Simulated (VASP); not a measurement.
A run of VASP 6.6.1 is set up as follows.

POSCAR

```
Ge
1.0
    4.0122815186      0.0000000000      0.0000000000
   -2.0061407593      3.4747377222      0.0000000000
    0.0000000000      0.0000000000     20.0950000000
Ge
4
Direct
    0.1666666667      0.3333333333      0.3975849119
    0.5000000000      1.0000000000      0.4339595951
    0.5000000000      1.0000000000      0.5660404754
    0.8333333333      0.6666666667      0.6024150180
```

File INCAR.step1:

```
  ALGO = Normal
  EDIFF = 1E-4
  ENCUT = 520
  GGA = PE
  ISMEAR = -1
  LASPH = True
  LCHARG = False
  LREAL = False
  LWAVE = True
  NBANDS = 36
  NELM = 60
  PREC = Accurate
  SIGMA = 0.02
```

INCAR.step2

```
  ALGO = Normal
  EDIFF = 1E-6
  ENCUT = 520
  ISIF = 2
  ISMEAR = -1
  ISTART = 1
  LASPH = True
  LCHARG = True
  LELF = True
  LMIXTAU = True
  LREAL = False
  LVHAR = True
  LWAVE = False
  METAGGA = R2SCAN
  NBANDS = 36
  NELM = 60
  PREC = Accurate
  SIGMA = 0.02
```

Contents of KPOINTS:

```
k-points
0
Gamma
  9 9 1
```

Potentials or basis: VASP PAW PBE potentials, release 64 (Ge_d).

Command:

```console
$ cat potpaw_PBE.64/Ge_d/POTCAR > POTCAR
$ cp INCAR.step1 INCAR
$ mpirun -np 1 vasp_std > vasp.out
$ cp INCAR.step2 INCAR
$ mpirun -np 1 vasp_std > vasp.out
```

Estimate the band gap on the k mesh.

zero (filled and empty bands touch).

Estimate the largest force.

0.016 eV/Å.

Forces in eV/Å, atoms in the order of the input:
```
Ge   0.000  0.000 -0.012
Ge   0.000  0.000  0.016
Ge   0.000  0.000 -0.016
Ge   0.000  0.000  0.012
```

Caveat: there is no dipole correction, which matters where the two faces differ; the PAW data sets were made with another functional, which shifts forces and pressure a little.

The r2SCAN single point behind this (4 atoms in its input) needed 14 min on one MPI rank of Intel Xeon Platinum 8259CL (Skylake/Cascade Lake). The host was shared with other jobs, which can slow a run.
